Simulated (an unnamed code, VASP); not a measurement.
## One calculation of AlNi, two programs

```
Ni Al
1.0
     2.83236    0.00000    0.00000
     0.00000    2.83236    0.00000
     0.00000    0.00000    2.83236
Ni Al
1 1
Direct
  0.00000 0.00000 0.00000
  0.50000 0.50000 0.50000
```

Alike in both runs: functional LDA; k mesh 14 × 14 × 14; occupations gaussian, width 0.1 eV; no spin polarisation.

The unnamed code relaxed the structure, and its values are those at the end. VASP's run is a single point on that final structure, the one shown.

```csv
,VASP,unnamed code
version,VASP 6.6.1,unnamed code
potentials or method,"VASP PAW LDA potentials, release 64 (Ni, Al), cutoff 600 eV","scalar-relativistic, plane waves, PAW"
valence electrons in the cell,13,21
```

```csv
,VASP,unnamed code,unnamed code less VASP
gap on the k mesh at the Fermi level (eV),none,none,-
pressure (GPa),0.4,0.0,-0.40
```

LDA's correlation is that of Perdew and Zunger in VASP and of Perdew and Wang (1992) in the unnamed code. A gap of «none» marks a metal or a gap that the smearing closes. VASP's potentials hold 13 valence electrons a cell and the unnamed code's 21, so a difference there can come from the potentials and not from the codes.

Run times:

|  | unnamed code | VASP |
| --- | --- | --- |
| wall time | 15 s | not given |
| run on | 8 threads | 1 core |
| processor | AMD EPYC (Zen 3) | Intel Xeon 6975P-C (Granite Rapids) |
| launch command | `dft run input.yaml --threads 8 --pin off --max-ram 24576MiB --backend cpu --events-out ev --progress --plain --runs-dir out` | `mpirun -np 1 vasp_std > vasp.out` |

Each time is that of a single run on a host shared with other jobs, which can slow it. The unnamed code's time covers its whole relaxation, of 5 steps. The unnamed code was a development build.
